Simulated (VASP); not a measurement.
Here is a VASP 6.6.1 calculation.

INCAR

```
SYSTEM = MnF2
  PREC = Accurate
  ENCUT = 520
  EDIFF = 1E-7
  ISMEAR = 0
  SIGMA = 0.05
  LREAL = .FALSE.
  LASPH = .TRUE.
  NELM = 150
  ALGO = Normal
  ISIF = 2
  LWAVE = .FALSE.
  LCHARG = .FALSE.
  ISPIN = 2
  MAGMOM = 4.67 4.67 0.07 0.07 0.07 0.07
  LORBIT = 11
  LMAXMIX = 4
  LDAU = .TRUE.
  LDAUTYPE = 2
  LDAUL = 2 -1
  LDAUU = 3.9 0
  LDAUJ = 0 0
  LDAUPRINT = 1
  GGA = RE
  IVDW = 13
  NBANDS = 40
```

Contents of KPOINTS:

```
Automatic mesh
0
G
  6 6 8
  0 0 0
```

File POSCAR:

```
MnF2
1.0
    4.8739697346      0.0000000000      0.0000000000
    0.0000000000      4.8739697346      0.0000000000
    0.0000000000      0.0000000000      3.3625085966
Mn F
2 4
Direct
    0.0000000000      0.0000000000      0.0000000000
    0.5000000000      0.5000000000      0.5000000000
    0.3046414953      0.3046414953      0.0000000000
    0.1953585047      0.8046414953      0.5000000000
    0.6953585047      0.6953585047      0.0000000000
    0.8046414953      0.1953585047      0.5000000000
```

Potentials or basis: VASP PAW PBE potentials, release 64 (Mn_pv, F).

Run with:

```sh
$ cat potpaw_PBE.64/Mn_pv/POTCAR potpaw_PBE.64/F/POTCAR > POTCAR
$ mpirun -np 1 vasp_std > vasp.out
```

Problem. Predict the pressure.

Solution. 2.7 GPa.

Problem. Estimate the net moment.

Solution. 10.00 μB per cell.

Problem. Estimate the largest force.

Solution. 0.011 eV/Å.

Stress tensor (GPa, compression positive):
```
2.82 0.00 0.00
0.00 2.82 0.00
0.00 0.00 2.51
```

Caveat: the PAW data sets were made with another functional, which shifts forces and pressure a little; the run started ferromagnetic, and an antiferromagnetic order may lie lower in energy. The state reached can hang on the start; a lower one may exist.

Timing: the revPBE+D4+U single point behind this (6 atoms in its input) took 2.1 min of wall time on one MPI rank of Intel Xeon 6975P-C (Granite Rapids). The host was shared with other jobs, which can slow a run.
